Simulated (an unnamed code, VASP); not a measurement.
**Two plane-wave programs on Be2C**

```xyz
3
Lattice="0.0000 2.1225 2.1225 2.1225 0.0000 2.1225 2.1225 2.1225 0.0000" Properties=species:S:1:pos:R:3 pbc="T T T"
Be    1.0613    1.0613    1.0613
Be    3.1838    3.1838    3.1838
C     0.0000    0.0000    0.0000
```

Alike in both runs: task single point; functional LDA; k mesh 10 × 10 × 10; occupations gaussian, width 0.05 eV; no spin polarisation.

|  | VASP | unnamed code |
| --- | --- | --- |
| version | VASP 6.6.1 | unnamed code |
| potentials or method | VASP PAW LDA potentials, release 64 (Be, C) | scalar-relativistic, plane waves, PAW |
| plane-wave cutoff (eV) | 600 | 420 |
| valence electrons in the cell | 8 | 8 |

```csv
,VASP,unnamed code,unnamed code less VASP
gap on the k mesh at the Fermi level (eV),1.21,1.21,+0.007
least direct gap on the mesh (eV),4.13,4.14,+0.004
pressure (GPa),4.2,3.7,-0.51
```

LDA's correlation is that of Perdew and Zunger in VASP and of Perdew and Wang (1992) in the unnamed code.

Run times:

- unnamed code: 0.34 s of wall time on 4 threads of an Arm Neoverse V1, started by `dft run input.yaml --threads 4 --pin off --max-ram 8192MiB --backend cpu --events-out ev --progress --plain --runs-dir out`.

Each time is that of a single run on a host shared with other jobs, which can slow it. A time includes anything else that the run computed. The unnamed code was a development build.
